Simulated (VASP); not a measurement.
# Ca3NF (Pm-3m) in VASP: single point with r2SCAN

Aim: the single point of Ca3NF with r2SCAN.

Everything below comes from runs of VASP 6.6.1. Logs are shortened: lines on timing, memory, paths and dates and some standing lists are left out, and cuts for length are marked.

**1. The cell of the first run**

It takes space group Pm-3m (No. 221, cubic). The conventional cell has a = 4.638 Å, b = 4.638 Å, c = 4.638 Å, α = 90.00°, β = 90.00°, γ = 90.00°. Within 3.1 Å of Ca (site symmetry 4/mmm) lie 2 N at 2.32 Å. Within 3.1 Å of N (site symmetry m-3m) lie 6 Ca at 2.32 Å. F (site symmetry m-3m) has 12 Ca at 3.28 Å and 8 N at 4.02 Å within 4.3 Å.

**2. Single point, r2SCAN**

File POSCAR:

```
Ca3NF
1.0
    4.6377620000      0.0000000000      0.0000000000
    0.0000000000      4.6377620000      0.0000000000
    0.0000000000      0.0000000000      4.6377620000
Ca N F
3 1 1
Direct
    0.0000000000      0.5000000000      0.5000000000
    0.5000000000      0.0000000000      0.5000000000
    0.5000000000      0.5000000000      0.0000000000
    0.5000000000      0.5000000000      0.5000000000
    0.0000000000      0.0000000000      0.0000000000
```

File INCAR.step1:

```
SYSTEM = Ca3NF
PREC     = Accurate       ! precision mode
ENCUT    = 660            ! plane-wave cutoff, eV
ISMEAR   = -1             ! smearing method
SIGMA    = 0.1            ! smearing width, eV
LREAL    = .FALSE.        ! projectors in reciprocal space
LASPH    = .TRUE.         ! aspherical terms in the spheres
NELM     = 120            ! most SCF steps
NBANDS   = 29             ! bands
GGA      = PE             ! functional
ALGO     = Normal         ! electronic algorithm
EDIFF    = 1E-5           ! SCF threshold, eV
LWAVE    = .TRUE.         ! write WAVECAR
LCHARG   = .FALSE.        ! write CHGCAR
GGA_COMPAT= .FALSE.
```

File INCAR.step2:

```
SYSTEM = Ca3NF
PREC     = Accurate       ! precision mode
ENCUT    = 660            ! plane-wave cutoff, eV
EDIFF    = 1E-6           ! SCF threshold, eV
ISMEAR   = -1             ! smearing method
SIGMA    = 0.1            ! smearing width, eV
LREAL    = .FALSE.        ! projectors in reciprocal space
LASPH    = .TRUE.         ! aspherical terms in the spheres
NELM     = 120            ! most SCF steps
ALGO     = Normal         ! electronic algorithm
ISIF     = 2              ! what is computed and relaxed
LWAVE    = .FALSE.        ! write WAVECAR
LCHARG   = .FALSE.        ! write CHGCAR
METAGGA  = R2SCAN         ! meta-GGA
LMIXTAU  = .TRUE.       
NBANDS   = 29             ! bands
ISTART   = 1            
GGA_COMPAT= .FALSE.
```

File KPOINTS:

```
Automatic mesh
0
G
  7 7 7
  0 0 0
```

Potentials or basis: VASP PAW PBE potentials, release 64 (Ca_sv, N, F).

Run with:

```sh
$ cat potpaw_PBE.64/Ca_sv/POTCAR potpaw_PBE.64/N/POTCAR potpaw_PBE.64/F/POTCAR > POTCAR
$ cp INCAR.step1 INCAR
$ mpirun -np 1 vasp_std > vasp.out
$ cp INCAR.step2 INCAR
$ mpirun -np 1 vasp_std > vasp.out
```

OUTCAR:

```text
SYSTEM = Ca3NF
   PREC = Accurate
   ENCUT = 660
   EDIFF = 1E-6
   ISMEAR = -1
   LREAL = .FALSE.
   LASPH = .TRUE.
   NELM = 120
   ISIF = 2
   METAGGA = R2SCAN
   ISTART = 1

 ion  position               nearest neighbor table
   1  0.000  0.500  0.500-   4 2.32   4 2.32
   2  0.500  0.000  0.500-   4 2.32   4 2.32
   3  0.500  0.500  0.000-   4 2.32   4 2.32
   4  0.500  0.500  0.500-   1 2.32   2 2.32   3 2.32   3 2.32   2 2.32   1 2.32
   5  0.000  0.000  0.000-

  LATTYP: Found a simple cubic cell.
 ALAT       =     4.6377620000

  Lattice vectors:

 A1 = (   4.6377620000,   0.0000000000,   0.0000000000)
 A2 = (   0.0000000000,   4.6377620000,   0.0000000000)
 A3 = (   0.0000000000,   0.0000000000,   4.6377620000)

Analysis of symmetry for initial positions (statically):
=====================================================================
 Subroutine PRICEL returns:
 Original cell was already a primitive cell.

 Routine SETGRP: Setting up the symmetry group for a
 simple cubic supercell.

 Subroutine GETGRP returns: Found 48 space group operations
 (whereof 48 operations were pure point group operations)
 out of a pool of 48 trial point group operations.

The static configuration has the point symmetry O_h .

Analysis of symmetry for dynamics (positions and initial velocities):
=====================================================================
 Subroutine PRICEL returns:
 Original cell was already a primitive cell.

 Routine SETGRP: Setting up the symmetry group for a
 simple cubic supercell.

 Subroutine GETGRP returns: Found 48 space group operations
 (whereof 48 operations were pure point group operations)
 out of a pool of 48 trial point group operations.

The dynamic configuration has the point symmetry O_h .

 Subroutine INISYM returns: Found 48 space group operations
 (whereof 48 operations are pure point group operations),
 and found     1 'primitive' translations

----------------------------------------------------------------------------------------

                                     Primitive cell

  volume of cell :      99.7529

  direct lattice vectors                    reciprocal lattice vectors
     4.637762000  0.000000000  0.000000000     0.215621241  0.000000000  0.000000000
     0.000000000  4.637762000  0.000000000     0.000000000  0.215621241  0.000000000
     0.000000000  0.000000000  4.637762000     0.000000000  0.000000000  0.215621241

  length of vectors
     4.637762000  4.637762000  4.637762000     0.215621241  0.215621241  0.215621241

  position of ions in fractional coordinates (direct lattice)
     0.000000000  0.500000000  0.500000000
     0.500000000  0.000000000  0.500000000
     0.500000000  0.500000000  0.000000000
     0.500000000  0.500000000  0.500000000
     0.000000000  0.000000000  0.000000000

  ion indices of the primitive-cell ions
   primitive index   ion index
                 1           1
                 2           2
                 3           3
                 4           4
                 5           5

----------------------------------------------------------------------------------------

 KPOINTS: Automatic mesh

Automatic generation of k-mesh.
 Grid dimensions read from file:
 generate k-points for:    7    7    7

 Generating k-lattice:

  Cartesian coordinates                     Fractional coordinates (reciprocal lattice)
     0.030803034  0.000000000  0.000000000     0.142857143  0.000000000  0.000000000
     0.000000000  0.030803034  0.000000000     0.000000000  0.142857143  0.000000000
     0.000000000  0.000000000  0.030803034     0.000000000  0.000000000  0.142857143

  Length of vectors
     0.030803034  0.030803034  0.030803034

  Shift w.r.t. Gamma in fractional coordinates (k-lattice)
     0.000000000  0.000000000  0.000000000

 Subroutine IBZKPT returns following result:
 ===========================================

 Found     20 irreducible k-points:

 Following reciprocal coordinates:
            Coordinates               Weight
  0.000000  0.000000  0.000000      1.000000
  0.142857  0.000000  0.000000      6.000000
  0.285714  0.000000  0.000000      6.000000
  0.428571  0.000000  0.000000      6.000000
  0.142857  0.142857  0.000000     12.000000
  0.285714  0.142857  0.000000     24.000000
[... 12 lines left out ...]
  0.428571  0.428571  0.285714     24.000000
  0.428571  0.428571  0.428571      8.000000
   k-points           NKPTS =     20   k-points in BZ     NKDIM =     20   number of bands    NBANDS=     29
   number of dos      NEDOS =    301   number of ions     NIONS =      5
   total plane-waves  NPLWV =  64000
   dimension x,y,z NGX =    40 NGY =   40 NGZ =   40
   dimension x,y,z NGXF=    80 NGYF=   80 NGZF=   80
   ions per type =               3   1   1
   NGX,Y,Z   is equivalent  to a cutoff of  14.34, 14.34, 14.34 a.u.
   NGXF,Y,Z  is equivalent  to a cutoff of  28.68, 28.68, 28.68 a.u.
 SYSTEM =  Ca3NF
   PREC   = accura    normal or accurate (medium, high low for compatibility)
   ISTART =      1    job   : 0-new  1-cont  2-samecut
   ICHARG =      0    charge: 1-file 2-atom 10-const
   ISPIN  =      1    spin polarized calculation?
   LNONCOLLINEAR =      F non collinear calculations
   LSORBIT =      F    spin-orbit coupling
   LASPH  =      T    aspherical Exc in radial PAW
   ENCUT  =  660.0 eV  48.51 Ry    6.96 a.u.   9.71  9.71  9.71*2*pi/ulx,y,z
   NELM   =    120;   NELMIN=  2; NELMDL=  0     # of ELM steps
   EDIFF  = 0.1E-05   stopping-criterion for ELM
   LREAL  =      F    real-space projection
   EDIFFG = 0.1E-04   stopping-criterion for IOM
   NSW    =      0    number of steps for IOM
   IBRION =     -1    ionic relax: 0-MD 1-quasi-New 2-CG
   NFREE  =      0    steps in history (QN), initial steepest desc. (CG)
   ISIF   =      2    stress and relaxation
   ISYM   =      2    0-nonsym 1-usesym 2-fastsym
   POTIM  = 0.5000    time-step for ionic-motion
   TEBEG  =    0.0;   TEEND  =   0.0 temperature during run
   PSTRESS=    0.0 pullay stress
   NELECT =      42.0000    total number of electrons
   NUPDOWN=      -1.0000    fix difference up-down
   EMIN   =  10.00;   EMAX   =-10.00  energy-range for DOS
   EFERMI =   0.00;   METHOD = LEGACY
   ISMEAR =    -1;   SIGMA  =   0.10  broadening in eV -4-tet -1-fermi 0-gaus
   EFERMI_NEDOS =   21; number of points for ismear=-14 and -15
   IALGO  =     38    algorithm
   IMIX   =      4    mixing-type and parameters
     AMIX     =   0.40;   BMIX     =  1.00
     AMIX_MAG =   1.60;   BMIX_MAG =  1.00
  volume/ion in A,a.u.               =      19.95       134.63
  Fermi-wavevector in a.u.,A,eV,Ry     =   1.227014  2.318720 20.484429  1.505563
  Thomas-Fermi vector in A             =   2.361993
   LORBIT       =      0    0 simple, 1 ext, 2 COOP (PROOUT), +10 PAW based schemes
   METAGGA = R2SCAN    functional components
   LHFCALC =     F    Hartree Fock is set to
   AEXX    =    0.0000 exact exchange contribution
   IVDW    =     0    specifies the selected vdW correction
   LEPSILON=     F    determine dielectric tensor
   LRPA    =     F    only Hartree local field effects (RPA)
 non-spin polarized calculation
  energy-cutoff  :      660.00
  volume of cell :       99.75
 maximum number of plane-waves:      3887
 NGX is ok and might be reduce to    40

 number of electron      42.0000021 magnetization

 Free energy of the ion-electron system (eV)
  ---------------------------------------------------
  ext. energy  EPLUGINS =         0.00000000
  ---------------------------------------------------
  free energy    TOTEN  =       -38.49852121 eV

  energy without entropy =      -38.40791625  energy(sigma->0) =      -38.45321873

 E-fermi :   4.4349     XC(G=0):  -9.6444

 val. band max:        4.3657190423   @ k =   0.1429   0.1429   0.0000
 cond. band min:       4.4456526100   @ k =   0.4286   0.2857   0.2857
 fundamental gap:      0.0799335677
 Fermi energy:         4.4349098703

 k-point     1 :       0.0000    0.0000    0.0000
  band No.  band energies     occupation
      1     -39.0724      2.00000
      2     -38.9359      2.00000
      3     -38.9359      2.00000
      4     -20.9279      2.00000
      5     -19.4974      2.00000
      6     -19.4974      2.00000
[... 21 lines left out ...]
     28       8.2503      0.00000
     29       8.2503      0.00000

 k-point     2 :       0.1429    0.0000    0.0000
  band No.  band energies     occupation
      1     -39.0664      2.00000
      2     -38.9417      2.00000
      3     -38.9358      2.00000
      4     -20.9304      2.00000
      5     -19.4827      2.00000
      6     -19.4827      2.00000
[... 21 lines left out ...]
     28       8.2583      0.00000
     29       8.2583      0.00000

 k-point     3 :       0.2857    0.0000    0.0000
  band No.  band energies     occupation
      1     -39.0501      2.00000
      2     -38.9576      2.00000
      3     -38.9356      2.00000
      4     -20.9360      2.00000
      5     -19.4440      2.00000
      6     -19.4440      2.00000
[... 21 lines left out ...]
     28       7.9920      0.00000
     29       8.2971      0.00000

 k-point     4 :       0.4286    0.0000    0.0000
  band No.  band energies     occupation
      1     -39.0309      2.00000
      2     -38.9765      2.00000
      3     -38.9354      2.00000
      4     -20.9404      2.00000
      5     -19.4019      2.00000
      6     -19.4019      2.00000
[... 469 lines left out ...]
     28       7.0067      0.00000
     29       7.0721      0.00000

 k-point    19 :       0.4286    0.4286    0.2857
  band No.  band energies     occupation
      1     -38.9901      2.00000
      2     -38.9775      2.00000
      3     -38.9720      2.00000
      4     -20.9306      2.00000
      5     -19.7452      2.00000
      6     -19.4992      2.00000
[... 21 lines left out ...]
     28       6.9324      0.00000
     29       6.9911      0.00000

 k-point    20 :       0.4286    0.4286    0.4286
  band No.  band energies     occupation
      1     -38.9841      2.00000
      2     -38.9773      2.00000
      3     -38.9773      2.00000
      4     -20.9248      2.00000
      5     -19.8326      2.00000
      6     -19.5062      2.00000
[... 21 lines left out ...]
     28       7.0274      0.00000
     29       7.0336      0.00000

------------------------ aborting loop because EDIFF is reached ----------------------------------------

  FORCE on cell =-STRESS in cart. coord.  units (eV):
  Direction    XX          YY          ZZ          XY          YZ          ZX
  --------------------------------------------------------------------------------------
  -------------------------------------------------------------------------------------
  Total        4.7585391      4.7585391      4.7585391     -0.0000000      0.0000000     -0.0000000
  in kB       76.4291185     76.4291185     76.4291185     -0.0000000      0.0000000     -0.0000000
  external PRESSURE =      76.4291185 kB  Pullay stress =       0.0000000 kB

 VOLUME and BASIS-vectors are now :
 -----------------------------------------------------------------------------
  energy-cutoff  :      660.00
  volume of cell :       99.75
      direct lattice vectors                 reciprocal lattice vectors
     4.637762000  0.000000000  0.000000000     0.215621241  0.000000000  0.000000000
     0.000000000  4.637762000  0.000000000     0.000000000  0.215621241  0.000000000
     0.000000000  0.000000000  4.637762000     0.000000000  0.000000000  0.215621241

 POSITION                                       TOTAL-FORCE (eV/Angst)
 -----------------------------------------------------------------------------------
      0.00000      2.31888      2.31888         0.000000      0.000000      0.000000
      2.31888      0.00000      2.31888         0.000000      0.000000      0.000000
      2.31888      2.31888      0.00000         0.000000      0.000000      0.000000
      2.31888      2.31888      2.31888         0.000000      0.000000      0.000000
      0.00000      0.00000      0.00000         0.000000      0.000000      0.000000
 -----------------------------------------------------------------------------------
    total drift:                               -0.000000     -0.000000     -0.000000

  FREE ENERGIE OF THE ION-ELECTRON SYSTEM (eV)
  ---------------------------------------------------
  free  energy   TOTEN  =       -38.4985212075 eV

  energy  without entropy=      -38.4079162476  energy(sigma->0) =      -38.45321873
```

Wall time 7.4 min (1 thread of Intel Xeon 8481C, shared host); peak memory 0.3 GiB.

Results:

| Property | Result |
| --- | --- |
| Free energy | -38.4985 eV |
| Pressure | 7.6 GPa |
| Band gap on the k mesh | zero (bands 21 and 22 overlap by 0.54 eV) |

Levels at points of the mesh, in eV from the Fermi level:
```tsv
k point	band 18	band 19	band 20	band 21	band 22	band 23	band 24	band 25
(0.00, 0.00, 0.00)	-2.68	-2.39	-2.39	-2.39	-0.28	-0.28	0.58	0.58
```

Caveat: the cell stands under pressure; the PAW data sets were made with another functional, which shifts forces and pressure a little.

The gap in the log of VASP goes by the Fermi energy; the results here count the filled bands.